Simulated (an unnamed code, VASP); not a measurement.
## Cd in VASP and in the unnamed code

File INCAR:

```
PREC = Accurate
ENCUT = 500
EDIFF = 1E-6
ISMEAR = 0
SIGMA = 0.15
LREAL = False
LASPH = True
NELM = 120
ALGO = Normal
ISIF = 2
LWAVE = False
LCHARG = False
GGA = PE
NBANDS = 19
GGA_COMPAT = False
```

Contents of KPOINTS:

```
Automatic mesh
0
Gamma
  18 18 8
```

File POSCAR:

```
Cd
1.0
    2.8299288827      0.0000000000      0.0000000000
   -1.4149644413      2.4507903033      0.0000000000
    0.0000000000      0.0000000000      5.7580912500
Cd
2
Direct
    0.3333333333      0.6666666667      0.2500000000
    0.6666666667      0.3333333333      0.7500000000
```

Input for the unnamed code:

```yaml
crystal:
  lattice:
    - [2.8299288827, 0.0, 0.0]
    - [-1.4149644413, 2.4507903033, 0.0]
    - [0.0, 0.0, 5.75809125]
  atoms:
    - { symbol: Cd, position: [0.3333333333, 0.6666666667, 0.25] }
    - { symbol: Cd, position: [0.6666666667, 0.3333333333, 0.75] }
basis:
  ecutwfc: 420
kpoints:
  mp_grid: { grid: [18, 18, 8] }
hamiltonian:
  xc: pbe
scf:
  occupations: { method: gaussian, width: 0.15 }
output:
  forces: true
  stress: true
  eigenvalues: true
```

Change from the starting cell: strain -0.050 along x and y, +0.025 along z, atoms carried along.

Alike in both runs: task single point; functional PBE; k mesh 18 × 18 × 8; occupations gaussian, width 0.15 eV; no spin polarisation.

|  | VASP | unnamed code |
| --- | --- | --- |
| version | VASP 6.6.1 | unnamed code |
| potentials or method | VASP PAW PBE potentials, release 64 (Cd) | scalar-relativistic, plane waves, PAW |
| plane-wave cutoff (eV) | 500 | 420 |
| valence electrons in the cell | 24 | 40 |

The unnamed code gave:

```
gap on the k mesh at the Fermi level (eV)                     : none
pressure (GPa)                                                : 11.3
traceless stress, the component that is largest in VASP (GPa) : -6.71
```

**Question.** What did VASP give for the same quantities?

**Answer.** gap on the k mesh at the Fermi level (eV): none; pressure (GPa): 11.9; traceless stress, the component that is largest in VASP (GPa): -7.04.

A gap of «none» marks a metal or a gap that the smearing closes. VASP's potentials hold 24 valence electrons a cell and the unnamed code's 40, so a difference there can come from the potentials and not from the codes.

Run times:

- unnamed code: 5.6 s of wall time on 1 thread of an Arm Neoverse V2, started by `dft run input.yaml --threads 1 --pin off --max-ram 2560MiB --backend cpu --events-out ev --progress --plain --runs-dir out`.

Each run was timed once on a shared host, so it is rough. A time includes anything else that the run computed. The unnamed code was a development build. These times show the scale of the cost.
